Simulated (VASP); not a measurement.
## Al3GaN4: single point with PBE

The system is Al3GaN4.

```xyz
8
Lattice="2.9146 0.0000 0.0000 0.0000 2.9146 0.0000 0.0000 0.0000 8.2588" Properties=species:S:1:pos:R:3 pbc="T T T"
Al    0.0000    0.0000    0.0000
Al    1.4573    1.4573    2.0298
Al    1.4573    1.4573    6.2290
Ga    0.0000    0.0000    4.1294
N     0.0000    0.0000    6.2450
N     1.4573    1.4573    0.0000
N     0.0000    0.0000    2.0138
N     1.4573    1.4573    4.1294
```

```yaml
Program: VASP 6.6.1
Task: single point
Functional: PBE
Potentials_or_basis: VASP PAW PBE potentials, release 64 (Al, Ga_d, N)
Cutoff: 520 eV
k_mesh: 6 × 6 × 2
Occupations: gaussian, width 0.1 eV
Spin: no spin polarisation
Dipole_correction: no
Further_INCAR_settings: ALGO = Normal; EDIFF = 1e-06; NBANDS = 31
```

* Pressure: 0.0 GPa
* Largest force: 0.022 eV/Å
* Band gap on the k mesh: 2.32 eV, indirect (least direct gap 2.88 eV)

Forces on the atoms (eV/Å):
```
Al   0.000  0.000  0.000
Al   0.000  0.000  0.003
Al   0.000  0.000 -0.003
Ga   0.000  0.000  0.000
N    0.000  0.000  0.022
N    0.000  0.000  0.000
N    0.000  0.000 -0.022
N    0.000  0.000  0.000
```

Levels at points of the mesh, in eV from the valence-band top:
```
           k point  band 19  band 20  band 21  band 22  band 23  band 24
(0.00, 0.00, 0.00)    -0.05    -0.04    -0.04     2.84     4.64     5.75
(0.50, 0.00, 0.00)    -0.92    -0.47     0.00     5.59     5.67     7.71
(0.50, 0.50, 0.00)    -2.72    -2.72    -2.67     2.32     4.04     6.02
(0.00, 0.00, 0.50)    -0.74    -0.36    -0.36     3.31     5.07     5.86
(0.50, 0.00, 0.50)    -0.96    -0.95     0.00     6.44     6.73     6.97
(0.50, 0.50, 0.50)    -3.38    -3.30    -3.23     3.18     5.41     5.55
```

Run time: 36 s on 1 thread of Intel(R) Xeon(R) Platinum 8488C (Sapphire Rapids), on a shared host, peak memory 0.2 GiB.

A k mesh can miss the band edges. Expect the measured gap to be larger: semilocal functionals such as PBE lack the derivative discontinuity.
